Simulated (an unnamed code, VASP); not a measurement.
# One calculation of ZrC, two programs

```
CELL_PARAMETERS angstrom
0.00000 2.35578 2.35578
2.35578 0.00000 2.35578
2.35578 2.35578 0.00000
ATOMIC_POSITIONS crystal
Zr 0.00000 0.00000 0.00000
C 0.50000 0.50000 0.50000
```

Alike in both runs: functional r2SCAN; k mesh 16 × 16 × 16; occupations gaussian, width 0.1 eV; no spin polarisation.

The unnamed code relaxed the structure, and its values are those at the end. VASP's run is a single point on that final structure, the one shown.

|  | VASP | unnamed code |
| --- | --- | --- |
| version | VASP 6.6.1 | unnamed code |
| potentials or method | VASP PAW PBE potentials, release 64 (Zr_sv, C) | scalar-relativistic, plane waves, PAW |
| plane-wave cutoff (eV) | 520 | 500 |
| valence electrons in the cell | 16 | 16 |

|  | VASP | unnamed code | unnamed code less VASP |
| --- | --- | --- | --- |
| gap on the k mesh at the Fermi level (eV) | none | none | - |
| pressure (GPa) | 0.2 | 0.0 | -0.20 |

VASP's potentials were made for PBE, not for r2SCAN. A gap of «none» marks a metal or a gap that the smearing closes.

Time and hardware:

|  | unnamed code | VASP |
| --- | --- | --- |
| wall time | 6.2 s | not given |
| run on | 4 threads | 1 core |
| processor | Arm Neoverse V2 | AMD EPYC 9R45 (Zen 5) |
| launch command | `dft run input.yaml --threads 4 --pin off --max-ram 10240MiB --backend cpu --events-out ev --progress --plain --runs-dir out` | `mpirun -np 1 vasp_std > vasp.out` |

Each time is that of a single run on a shared host, so it is rough. The unnamed code's time covers its whole relaxation, of 5 steps. The unnamed code was a development build. These times show the scale of the cost.
